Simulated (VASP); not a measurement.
# AlNi (Pm-3m) in VASP: single point with PBE

Aim: the single point of AlNi with PBE.

Everything below comes from runs of VASP 6.6.1. Logs are shortened: lines on timing, memory, paths and dates and some standing lists are left out, and cuts for length are marked.

### 1 The cell of the first run

Symmetry: Pm-3m, No. 221, cubic system. The conventional cell has a = 2.892 Å, b = 2.892 Å, c = 2.892 Å, α = 90.00°, β = 90.00°, γ = 90.00°. Al (site symmetry m-3m) has 8 Ni at 2.50 Å and 6 Al at 2.89 Å within 3.3 Å. Ni (site symmetry m-3m) has 8 Al at 2.50 Å and 6 Ni at 2.89 Å within 3.3 Å.

### 2 Single point, PBE

File INCAR:

```
PREC = Accurate
ENCUT = 600
EDIFF = 1E-6
ISMEAR = 1
SIGMA = 0.1
LREAL = False
LASPH = True
NELM = 120
ALGO = Normal
ISIF = 2
LWAVE = False
LCHARG = False
GGA = PE
NBANDS = 14
GGA_COMPAT = False
```

File KPOINTS:

```
regular mesh
0
Gamma
  13 13 13
```

File POSCAR:

```
AlNi
1.0
    2.8918262670      0.0000000000      0.0000000000
    0.0000000000      2.8918262670      0.0000000000
    0.0000000000      0.0000000000      2.8918262670
Al Ni
1 1
Direct
    0.5000000000      0.5000000000      0.5000000000
    0.0000000000      0.0000000000      0.0000000000
```

Potentials or basis: VASP PAW PBE potentials, release 64 (Al, Ni).

On the command line:

```console
$ cat potpaw_PBE.64/Al/POTCAR potpaw_PBE.64/Ni/POTCAR > POTCAR
$ mpirun -np 1 vasp_std > vasp.out
```

OUTCAR:

```text
PREC = Accurate
   ENCUT = 600
   EDIFF = 1E-6
   ISMEAR = 1
   LREAL = False
   LASPH = True
   NELM = 120
   ISIF = 2
   GGA = PE

 ion  position               nearest neighbor table
   1  0.500  0.500  0.500-   2 2.50   2 2.50   2 2.50   2 2.50   2 2.50   2 2.50   2 2.50   2 2.50

   2  0.000  0.000  0.000-   1 2.50   1 2.50   1 2.50   1 2.50   1 2.50   1 2.50   1 2.50   1 2.50

  LATTYP: Found a simple cubic cell.
 ALAT       =     2.8918262670

  Lattice vectors:

 A1 = (   2.8918262670,   0.0000000000,   0.0000000000)
 A2 = (   0.0000000000,   2.8918262670,   0.0000000000)
 A3 = (   0.0000000000,   0.0000000000,   2.8918262670)

Analysis of symmetry for initial positions (statically):
=====================================================================
 Subroutine PRICEL returns:
 Original cell was already a primitive cell.

 Routine SETGRP: Setting up the symmetry group for a
 simple cubic supercell.

 Subroutine GETGRP returns: Found 48 space group operations
 (whereof 48 operations were pure point group operations)
 out of a pool of 48 trial point group operations.

The static configuration has the point symmetry O_h .

Analysis of symmetry for dynamics (positions and initial velocities):
=====================================================================
 Subroutine PRICEL returns:
 Original cell was already a primitive cell.

 Routine SETGRP: Setting up the symmetry group for a
 simple cubic supercell.

 Subroutine GETGRP returns: Found 48 space group operations
 (whereof 48 operations were pure point group operations)
 out of a pool of 48 trial point group operations.

The dynamic configuration has the point symmetry O_h .

 Subroutine INISYM returns: Found 48 space group operations
 (whereof 48 operations are pure point group operations),
 and found     1 'primitive' translations

----------------------------------------------------------------------------------------

                                     Primitive cell

  volume of cell :      24.1834

  direct lattice vectors                    reciprocal lattice vectors
     2.891826267  0.000000000  0.000000000     0.345802240  0.000000000  0.000000000
     0.000000000  2.891826267  0.000000000     0.000000000  0.345802240  0.000000000
     0.000000000  0.000000000  2.891826267     0.000000000  0.000000000  0.345802240

  length of vectors
     2.891826267  2.891826267  2.891826267     0.345802240  0.345802240  0.345802240

  position of ions in fractional coordinates (direct lattice)
     0.500000000  0.500000000  0.500000000
     0.000000000  0.000000000  0.000000000

  ion indices of the primitive-cell ions
   primitive index   ion index
                 1           1
                 2           2

----------------------------------------------------------------------------------------

 KPOINTS: regular mesh

Automatic generation of k-mesh.
 Grid dimensions read from file:
 generate k-points for:   13   13   13

 Generating k-lattice:

  Cartesian coordinates                     Fractional coordinates (reciprocal lattice)
     0.026600172  0.000000000  0.000000000     0.076923077  0.000000000  0.000000000
     0.000000000  0.026600172  0.000000000     0.000000000  0.076923077  0.000000000
     0.000000000  0.000000000  0.026600172     0.000000000  0.000000000  0.076923077

  Length of vectors
     0.026600172  0.026600172  0.026600172

  Shift w.r.t. Gamma in fractional coordinates (k-lattice)
     0.000000000  0.000000000  0.000000000

 Subroutine IBZKPT returns following result:
 ===========================================

 Found     84 irreducible k-points:

 Following reciprocal coordinates:
            Coordinates               Weight
  0.000000  0.000000  0.000000      1.000000
  0.076923  0.000000  0.000000      6.000000
  0.153846  0.000000  0.000000      6.000000
  0.230769  0.000000  0.000000      6.000000
  0.307692  0.000000  0.000000      6.000000
  0.384615  0.000000  0.000000      6.000000
[... 16 lines left out ...]
  0.307692  0.307692  0.000000     12.000000
  0.384615  0.307692  0.000000     24.000000
 [... further k-points ...]
   k-points           NKPTS =     84   k-points in BZ     NKDIM =     84   number of bands    NBANDS=     14
   number of dos      NEDOS =    301   number of ions     NIONS =      2
   total plane-waves  NPLWV =  13824
   dimension x,y,z NGX =    24 NGY =   24 NGZ =   24
   dimension x,y,z NGXF=    48 NGYF=   48 NGZF=   48
   ions per type =               1   1
   NGX,Y,Z   is equivalent  to a cutoff of  13.80, 13.80, 13.80 a.u.
   NGXF,Y,Z  is equivalent  to a cutoff of  27.59, 27.59, 27.59 a.u.
 SYSTEM =  unknown system
   PREC   = accura    normal or accurate (medium, high low for compatibility)
   ISTART =      0    job   : 0-new  1-cont  2-samecut
   ICHARG =      2    charge: 1-file 2-atom 10-const
   ISPIN  =      1    spin polarized calculation?
   LNONCOLLINEAR =      F non collinear calculations
   LSORBIT =      F    spin-orbit coupling
   LASPH  =      T    aspherical Exc in radial PAW
   ENCUT  =  600.0 eV  44.10 Ry    6.64 a.u.   5.78  5.78  5.78*2*pi/ulx,y,z
   NELM   =    120;   NELMIN=  2; NELMDL= -5     # of ELM steps
   EDIFF  = 0.1E-05   stopping-criterion for ELM
   LREAL  =      F    real-space projection
[... 7 lines left out ...]
   TEBEG  =    0.0;   TEEND  =   0.0 temperature during run
   PSTRESS=    0.0 pullay stress
   NELECT =      13.0000    total number of electrons
   NUPDOWN=      -1.0000    fix difference up-down
   EMIN   =  10.00;   EMAX   =-10.00  energy-range for DOS
   EFERMI =   0.00;   METHOD = LEGACY
   ISMEAR =     1;   SIGMA  =   0.10  broadening in eV -4-tet -1-fermi 0-gaus
   EFERMI_NEDOS =   21; number of points for ismear=-14 and -15
   IALGO  =     38    algorithm
   IMIX   =      4    mixing-type and parameters
     AMIX     =   0.40;   BMIX     =  1.00
     AMIX_MAG =   1.60;   BMIX_MAG =  1.00
  volume/ion in A,a.u.               =      12.09        81.60
  Fermi-wavevector in a.u.,A,eV,Ry     =   1.331120  2.515451 24.107883  1.771879
  Thomas-Fermi vector in A             =   2.460155
   LORBIT       =      0    0 simple, 1 ext, 2 COOP (PROOUT), +10 PAW based schemes
   GGA     = PE    functional components
   LHFCALC =     F    Hartree Fock is set to
   AEXX    =    0.0000 exact exchange contribution
   IVDW    =     0    specifies the selected vdW correction
   LEPSILON=     F    determine dielectric tensor
   LRPA    =     F    only Hartree local field effects (RPA)
 non-spin polarized calculation
 Methfessel and Paxton  Order N= 1 SIGMA  =   0.10
  energy-cutoff  :      600.00
  volume of cell :       24.18
 maximum number of plane-waves:       831
 NGX is ok and might be reduce to    24

 number of electron      13.0000013 magnetization

 Free energy of the ion-electron system (eV)
  ---------------------------------------------------
  ext. energy  EPLUGINS =         0.00000000
  ---------------------------------------------------
  free energy    TOTEN  =       -10.54257542 eV

  energy without entropy =      -10.54287169  energy(sigma->0) =      -10.54267418

 E-fermi :   9.8405     XC(G=0): -11.9944

 val. band max:        9.8043144450   @ k =   0.3846   0.2308   0.1538
 cond. band min:       9.9138158898   @ k =   0.3846   0.3077   0.1538
 fundamental gap:      0.1095014448
 Fermi energy:         9.8405461279

 k-point     1 :       0.0000    0.0000    0.0000
  band No.  band energies     occupation
      1      -1.1782      2.00000
      2       6.7047      2.00000
      3       6.7047      2.00000
      4       8.3589      2.00000
      5       8.3589      2.00000
      6       8.3589      2.00000
      7      15.3296      0.00000
      8      15.3296      0.00000
      9      15.3296      0.00000
     10      17.9655      0.00000
     11      17.9655      0.00000
     12      23.4181      0.00000
     13      30.6732      0.00000
     14      30.6732      0.00000

 k-point     2 :       0.0769    0.0000    0.0000
  band No.  band energies     occupation
      1      -1.0700      2.00000
      2       6.6960      2.00000
      3       6.7299      2.00000
      4       8.3124      2.00000
      5       8.3124      2.00000
      6       8.3638      2.00000
      7      14.2425      0.00000
      8      15.4724      0.00000
      9      15.4724      0.00000
     10      17.9731      0.00000
     11      18.9374      0.00000
     12      23.8047      0.00000
     13      29.4790      0.00000
     14      29.4790      0.00000

 k-point     3 :       0.1538    0.0000    0.0000
  band No.  band energies     occupation
      1      -0.7474      2.00000
      2       6.6366      2.00000
      3       6.8004      2.00000
      4       8.1890      2.00000
      5       8.1890      2.00000
      6       8.3774      2.00000
      7      12.5289      0.00000
      8      15.8856      0.00000
      9      15.8856      0.00000
     10      17.9953      0.00000
     11      20.2442      0.00000
     12      25.0457      0.00000
     13      27.5999      0.00000
     14      27.5999      0.00000

 k-point     4 :       0.2308    0.0000    0.0000
  band No.  band energies     occupation
      1      -0.2158      2.00000
      2       6.4126      2.00000
      3       6.9023      2.00000
      4       8.0267      2.00000
      5       8.0267      2.00000
      6       8.3967      2.00000
      7      11.0017     -0.00000
      8      16.5338      0.00000
      9      16.5338      0.00000
     10      18.0303      0.00000
     11      21.2219      0.00000
     12      25.7484      0.00000
     13      25.7484      0.00000
     14      27.0469      0.00000

 k-point     5 :       0.3077    0.0000    0.0000
  band No.  band energies     occupation
      1       0.5148      2.00000
      2       5.8373      2.00000
      3       7.0138      2.00000
      4       7.8668      2.00000
      5       7.8668      2.00000
      6       8.4173      2.00000
      7       9.9462     -0.06008
      8      17.3784      0.00000
      9      17.3784      0.00000
     10      18.0730      0.00000
     11      22.0458      0.00000
[... 276 lines left out ...]
 k-point    22 :       0.4615    0.2308    0.0000
  band No.  band energies     occupation
      1       3.2428      2.00000
      2       4.4410      2.00000
      3       7.2917      2.00000
      4       7.4809      2.00000
      5       7.7486      2.00000
      6       8.1602      2.00000
      7       9.2434      2.00000
      8      14.4842      0.00000
      9      15.6231      0.00000
     10      20.5449      0.00000
     11      21.7556      0.00000
     12      21.8096      0.00000
     13      25.2105      0.00000
     14      27.7861      0.00000

 k-point    23 :       0.3077    0.3077    0.0000
  band No.  band energies     occupation
      1       2.0821      2.00000
      2       6.2445      2.00000
      3       6.8329      2.00000
      4       7.5784      2.00000
      5       7.9335      2.00000
      6       8.0070      2.00000
      7      10.1142     -0.00075
      8      12.1384      0.00000
      9      16.7626      0.00000
     10      19.2399      0.00000
     11      21.5872      0.00000
     12      24.8193      0.00000
     13      25.8049      0.00000
     14      26.4603      0.00000

 k-point    24 :       0.3846    0.3077    0.0000
  band No.  band energies     occupation
      1       2.8906      2.00000
      2       5.7492      2.00000
      3       7.0015      2.00000
      4       7.5491      2.00000
      5       7.8490      2.00000
      6       8.0047      2.00000
      7       9.5600      2.00053
      8      12.3857      0.00000
      9      15.3729      0.00000
     10      20.1387      0.00000
     11      22.0870      0.00000
     12      23.7442      0.00000
     13      25.8213      0.00000
     14      26.0839      0.00000

 [... further k-points ...]
[... 5 lines left out ...]
  --------------------------------------------------------------------------------------
  -------------------------------------------------------------------------------------
  Total        0.0044868      0.0044868      0.0044868      0.0000000     -0.0000000     -0.0000000
  in kB        0.2972579      0.2972579      0.2972579      0.0000000     -0.0000000     -0.0000000
  external PRESSURE =       0.2972579 kB  Pullay stress =       0.0000000 kB

 VOLUME and BASIS-vectors are now :
 -----------------------------------------------------------------------------
  energy-cutoff  :      600.00
  volume of cell :       24.18
      direct lattice vectors                 reciprocal lattice vectors
     2.891826267  0.000000000  0.000000000     0.345802240  0.000000000  0.000000000
     0.000000000  2.891826267  0.000000000     0.000000000  0.345802240  0.000000000
     0.000000000  0.000000000  2.891826267     0.000000000  0.000000000  0.345802240

 POSITION                                       TOTAL-FORCE (eV/Angst)
 -----------------------------------------------------------------------------------
      1.44591      1.44591      1.44591         0.000000      0.000000      0.000000
      0.00000      0.00000      0.00000         0.000000      0.000000      0.000000
 -----------------------------------------------------------------------------------
    total drift:                                0.000000      0.000000      0.000000

  FREE ENERGIE OF THE ION-ELECTRON SYSTEM (eV)
  ---------------------------------------------------
  free  energy   TOTEN  =       -10.5425754226 eV

  energy  without entropy=      -10.5428716860  energy(sigma->0) =      -10.54267418
```

It took 15 s on 1 thread of Intel Xeon 8481C, shared host; peak memory 0.16 GiB.

Results:

```
Free energy            : -10.5426 eV
Pressure               : 0.0 GPa
Band gap on the k mesh : zero (an odd number of electrons rules out a gap without spin polarisation)
```

Levels at points of the mesh, in eV from the Fermi level:
```tsv
k point	band 3	band 4	band 5	band 6	band 7	band 8	band 9	band 10
(0.00, 0.00, 0.00)	-3.14	-1.48	-1.48	-1.48	5.49	5.49	5.49	8.12
```

Spin polarisation is off, so any magnetic state and its effect on volume and gap are missing.

The gap in the log of VASP goes by the Fermi energy; the results here count the filled bands.